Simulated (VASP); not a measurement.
# MgFeC4N4 (P-43m) in VASP: single point with PBE

Aim: the single point of MgFeC4N4 with PBE.

Everything below comes from runs of VASP 6.6.1. Logs are shortened: lines on timing, memory, paths and dates and some standing lists are left out, and cuts for length are marked.

## (1) The cell of the first run

It takes space group P-43m (No. 215, cubic). Conventional cell: a = 6.117 Å, b = 6.117 Å, c = 6.117 Å, α = 90.00°, β = 90.00°, γ = 90.00°. Within 2.9 Å of Mg (site symmetry -43m) lie 4 C at 2.17 Å. Within 2.6 Å of Fe (site symmetry -43m) lie 4 N at 1.96 Å. Within 1.6 Å of C (site symmetry 3m) lie 1 N at 1.17 Å. N (site symmetry 3m) has 1 C at 1.17 Å within 1.6 Å.

## (2) Single point, PBE, collinear spin, ferromagnetic start

The input, INCAR:

```
ALGO = Normal
EDIFF = 1E-6
ENCUT = 840
GGA = PE
GGA_COMPAT = False
ISIF = 2
ISMEAR = 0
ISPIN = 2
LASPH = True
LCHARG = False
LMAXMIX = 4
LORBIT = 11
LREAL = False
LWAVE = False
MAGMOM = 0 4 0 0 0 0 0 0 0 0
NBANDS = 46
NELM = 200
PREC = Accurate
SIGMA = 0.1
```

The input, KPOINTS:

```
k-points
0
Gamma
  4 4 4
```

The input, POSCAR:

```
MgFeC4N4
1.0
    6.1165729099      0.0000000000      0.0000000000
    0.0000000000      6.1165729099      0.0000000000
    0.0000000000      0.0000000000      6.1165729099
Mg Fe C N
1 1 4 4
Direct
    0.0000000000      0.0000000000      0.0000000000
    0.5000000000      0.5000000000      0.5000000000
    0.2050501723      0.2050501723      0.2050501723
    0.2050501723      0.7949498277      0.7949498277
    0.7949498277      0.2050501723      0.7949498277
    0.7949498277      0.7949498277      0.2050501723
    0.3153287144      0.3153287144      0.3153287144
    0.3153287144      0.6846712856      0.6846712856
    0.6846712856      0.3153287144      0.6846712856
    0.6846712856      0.6846712856      0.3153287144
```

Potentials or basis: VASP PAW PBE potentials, release 64 (Mg_sv, Fe_sv, C, N).

The run is started by

```console
> cat potpaw_PBE.64/Mg_sv/POTCAR potpaw_PBE.64/Fe_sv/POTCAR potpaw_PBE.64/C/POTCAR potpaw_PBE.64/N/POTCAR > POTCAR
> mpirun -np 1 vasp_std > vasp.out
```

OUTCAR:

```text
EDIFF = 1E-6
   ENCUT = 840
   GGA = PE
   ISIF = 2
   ISMEAR = 0
   ISPIN = 2
   LASPH = True
   LORBIT = 11
   LREAL = False
   NELM = 200
   PREC = Accurate

 ion  position               nearest neighbor table
   1  0.000  0.000  0.000-   3 2.17   4 2.17   5 2.17   6 2.17
   2  0.500  0.500  0.500-   7 1.96   8 1.96   9 1.96  10 1.96
   3  0.205  0.205  0.205-   7 1.17   1 2.17
   4  0.205  0.795  0.795-   8 1.17   1 2.17
   5  0.795  0.205  0.795-   9 1.17   1 2.17
   6  0.795  0.795  0.205-  10 1.17   1 2.17
   7  0.315  0.315  0.315-   3 1.17   2 1.96
   8  0.315  0.685  0.685-   4 1.17   2 1.96
   9  0.685  0.315  0.685-   5 1.17   2 1.96
  10  0.685  0.685  0.315-   6 1.17   2 1.96

  LATTYP: Found a simple cubic cell.
 ALAT       =     6.1165729099

  Lattice vectors:

 A1 = (   6.1165729099,   0.0000000000,   0.0000000000)
 A2 = (   0.0000000000,   6.1165729099,   0.0000000000)
 A3 = (   0.0000000000,   0.0000000000,   6.1165729099)

Analysis of symmetry for initial positions (statically):
=====================================================================
 Subroutine PRICEL returns:
 Original cell was already a primitive cell.

 Routine SETGRP: Setting up the symmetry group for a
 simple cubic supercell.

 Subroutine GETGRP returns: Found 24 space group operations
 (whereof 24 operations were pure point group operations)
 out of a pool of 48 trial point group operations.

The static configuration has the point symmetry T_d .

Analysis of symmetry for dynamics (positions and initial velocities):
=====================================================================
 Subroutine PRICEL returns:
 Original cell was already a primitive cell.

 Routine SETGRP: Setting up the symmetry group for a
 simple cubic supercell.

 Subroutine GETGRP returns: Found 24 space group operations
 (whereof 24 operations were pure point group operations)
 out of a pool of 48 trial point group operations.

The dynamic configuration has the point symmetry T_d .

Analysis of structural, dynamic, and magnetic symmetry:
=====================================================================
 Subroutine PRICEL returns:
 Original cell was already a primitive cell.

 Routine SETGRP: Setting up the symmetry group for a
[... 152 lines left out ...]
  free energy    TOTEN  =       -77.82245215 eV

  energy without entropy =      -77.76904249  energy(sigma->0) =      -77.79574732

 E-fermi :  -0.8855     XC(G=0):  -6.6255

 val. band max:       -0.8867663565   @ k =   0.2500   0.2500   0.2500
 cond. band min:      -0.8846156227   @ k =   0.2500   0.0000   0.0000
 fundamental gap:      0.0021507338
 Fermi energy:        -0.8855175018

 spin component 1

 k-point     1 :       0.0000    0.0000    0.0000
  band No.  band energies     occupation
      1     -90.4569      1.00000
      2     -75.6010      1.00000
      3     -56.4905      1.00000
      4     -56.4905      1.00000
      5     -56.4905      1.00000
      6     -42.3594      1.00000
[... 449 lines left out ...]
     42       5.5339      0.00000
     43       5.6880      0.00000
 Fermi energy:        -0.8855175018

 spin component 2

 k-point     1 :       0.0000    0.0000    0.0000
  band No.  band energies     occupation
      1     -86.5384      1.00000
      2     -75.6009      1.00000
      3     -52.6609      1.00000
      4     -52.6608      1.00000
      5     -52.6608      1.00000
      6     -42.3593      1.00000
[... 449 lines left out ...]
     42       5.8486      0.00000
     43       5.8857      0.00000
 [bands above 43 left out]

------------------------ aborting loop because EDIFF is reached ----------------------------------------

  FORCE on cell =-STRESS in cart. coord.  units (eV):
  Direction    XX          YY          ZZ          XY          YZ          ZX
  --------------------------------------------------------------------------------------
  -------------------------------------------------------------------------------------
  Total        0.8336274      0.8336274      0.8336274      0.0000000      0.0000000     -0.0000000
  in kB        5.8365750      5.8365750      5.8365750      0.0000000      0.0000000     -0.0000000
  external PRESSURE =       5.8365750 kB  Pullay stress =       0.0000000 kB

 VOLUME and BASIS-vectors are now :
 -----------------------------------------------------------------------------
  energy-cutoff  :      840.00
  volume of cell :      228.84
      direct lattice vectors                 reciprocal lattice vectors
     6.116572910  0.000000000  0.000000000     0.163490244  0.000000000  0.000000000
     0.000000000  6.116572910  0.000000000     0.000000000  0.163490244  0.000000000
     0.000000000  0.000000000  6.116572910     0.000000000  0.000000000  0.163490244

 POSITION                                       TOTAL-FORCE (eV/Angst)
 -----------------------------------------------------------------------------------
      0.00000      0.00000      0.00000         0.000000      0.000000      0.000000
      3.05829      3.05829      3.05829        -0.000000      0.000000      0.000000
      1.25420      1.25420      1.25420        -0.187413     -0.187413     -0.187413
      1.25420      4.86237      4.86237        -0.187413      0.187413      0.187413
      4.86237      1.25420      4.86237         0.187413     -0.187413      0.187413
      4.86237      4.86237      1.25420         0.187413      0.187413     -0.187413
      1.92873      1.92873      1.92873         0.219061      0.219061      0.219061
      1.92873      4.18784      4.18784         0.219061     -0.219061     -0.219061
      4.18784      1.92873      4.18784        -0.219061      0.219061     -0.219061
      4.18784      4.18784      1.92873        -0.219061     -0.219061      0.219061
 -----------------------------------------------------------------------------------
    total drift:                                0.000000      0.000000      0.000000

  FREE ENERGIE OF THE ION-ELECTRON SYSTEM (eV)
  ---------------------------------------------------
  free  energy   TOTEN  =       -77.8224521506 eV

  energy  without entropy=      -77.7690424864  energy(sigma->0) =      -77.79574732

 total charge

# of ion       s       p       d       tot
------------------------------------------
    1        2.080   6.005   0.022   8.107
    2        2.134   6.034   5.426  13.594
    3        0.971   1.610   0.000   2.581
    4        0.971   1.610   0.000   2.581
    5        0.971   1.610   0.000   2.581
    6        0.971   1.610   0.000   2.581
    7        1.300   2.578   0.000   3.878
    8        1.300   2.578   0.000   3.878
    9        1.300   2.578   0.000   3.878
   10        1.300   2.578   0.000   3.878
--------------------------------------------------
tot         13.297  28.793   5.448  47.538

 magnetization (x)

# of ion       s       p       d       tot
------------------------------------------
    1        0.000   0.000   0.000   0.000
    2        0.011   0.026   3.216   3.253
    3        0.004   0.039   0.000   0.043
    4        0.004   0.039   0.000   0.043
    5        0.004   0.039   0.000   0.043
    6        0.004   0.039   0.000   0.043
    7        0.006   0.008   0.000   0.015
    8        0.006   0.008   0.000   0.015
    9        0.006   0.008   0.000   0.015
   10        0.006   0.008   0.000   0.015
--------------------------------------------------
tot          0.050   0.217   3.216   3.484
```

stdout:

```text
POSCAR found type information on POSCAR MgFeC N
 POSCAR found :  4 types and      10 ions
 scaLAPACK will be used
 LDA part: xc-table for (Slater+PW92), standard interpolation
 POSCAR, INCAR and KPOINTS ok, starting setup
 FFT: planning ... GRIDC
 FFT: planning ... GRID_SOFT
 FFT: planning ... GRID
 WAVECAR not read
 entering main loop
```

Wall time 9.3 min (1 thread of Intel Xeon Platinum 8488C (Sapphire Rapids), shared host); peak memory 0.85 GiB.

Results:

```
Free energy                                           : -77.8225 eV
Pressure                                              : 0.6 GPa
Largest force                                         : 0.379 eV/Å
Band gap on the k mesh                                : zero (filled and empty bands overlap)
Net moment                                            : 4.00 μB per cell
Site moments                                          : Mg +0.00; Fe +3.25; C +0.04; N +0.01 μB
Valence electrons inside the program's atomic spheres : Mg 8.11; Fe 13.59; C 2.58; N 3.88
```

Forces in eV/Å, atoms in the order of the input:
```
Mg   0.000  0.000  0.000
Fe   0.000  0.000  0.000
C   -0.187 -0.187 -0.187
C   -0.187  0.187  0.187
C    0.187 -0.187  0.187
C    0.187  0.187 -0.187
N    0.219  0.219  0.219
N    0.219 -0.219 -0.219
N   -0.219  0.219 -0.219
N   -0.219 -0.219  0.219
```

Levels at points of the mesh, in eV from the Fermi level:
Spin up:
```tsv
k point	band 30	band 31	band 32	band 33	band 34	band 35	band 36	band 37
(0.00, 0.00, 0.00)	-2.45	-1.81	-1.81	-1.81	3.08	3.08	3.08	3.65
(0.50, 0.00, 0.00)	-2.36	-1.81	-1.68	-1.68	3.22	3.22	3.32	3.51
(0.50, 0.50, 0.00)	-2.30	-1.84	-1.67	-1.67	3.37	3.40	3.40	3.45
(0.50, 0.50, 0.50)	-2.34	-1.81	-1.81	-1.81	3.37	3.37	3.37	3.83
```
Spin down:
```tsv
k point	band 27	band 28	band 29	band 30	band 31	band 32
(0.00, 0.00, 0.00)	-3.76	-3.76	-0.05	-0.05	1.03	1.03
(0.50, 0.00, 0.00)	-3.69	-3.69	-0.05	0.06	1.17	1.23
(0.50, 0.50, 0.00)	-3.68	-3.68	-0.02	0.06	1.14	1.30
(0.50, 0.50, 0.50)	-3.76	-3.76	0.00	0.00	1.16	1.16
```

Caveat: a cell with one magnetic atom can't hold antiferromagnetic order, which such compounds often take. With open d or f shells a metallic result of PBE can be an artefact of self-interaction; +U or a hybrid may open a gap.
